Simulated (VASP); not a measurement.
Input of a VASP 6.6.1 run:

INCAR

```
PREC = Accurate
ENCUT = 400
EDIFF = 1E-6
ISMEAR = 0
SIGMA = 0.2
LREAL = F
LASPH = T
NELM = 120
ALGO = Normal
ISIF = 2
LWAVE = F
LCHARG = F
LDIPOL = T
IDIPOL = 3
DIPOL = 0.5 0.5 0.294
GGA = PE
NBANDS = 34
GGA_COMPAT = F
NELMDL = -8
```

The input KPOINTS:

```
Automatic mesh
0
Gamma
  6 6 1
```

The input POSCAR:

```
Sc2Al
1.0
    9.9547035906      0.1006829505      0.0000000000
   -2.4450784223      4.5175485666      0.0000000000
    0.0000000000      0.0000000000     23.8000000000
Sc Al
4 2
Direct
    0.1614533044      0.6778262898      0.2947353290
    0.6802797004      0.6786181862      0.2882780171
    0.3394893326      0.3558137866      0.2969827576
    0.8169128691      0.3133360557      0.3012459575
   -0.0048387735     -0.0135441186      0.2915440052
    0.5067035669     -0.0120501997      0.2919198162
```

Potentials or basis: VASP PAW PBE potentials, release 64 (Sc_sv, Al).

The run is started by

```bash
$ cat potpaw_PBE.64/Sc_sv/POTCAR potpaw_PBE.64/Al/POTCAR > POTCAR
$ mpirun -np 1 vasp_std > vasp.out
```

Question: Estimate the largest force.

Answer: 0.916 eV/Å.

Question: Predict the band gap on the k mesh.

Answer: Zero (bands 25 and 26 overlap by 0.55 eV).

Forces in eV/Å, atoms in the order of the input:
```
Sc   0.270 -0.117 -0.145
Sc  -0.371 -0.158 -0.331
Sc   0.146 -0.617  0.088
Sc   0.794  0.044  0.272
Al   0.055  0.648  0.133
Al  -0.894  0.200 -0.016
```

The PBE single point behind this (6 atoms in its input) took 27 min on one MPI rank of Intel Xeon 8259CL. The host was shared with other jobs, which can slow a run.
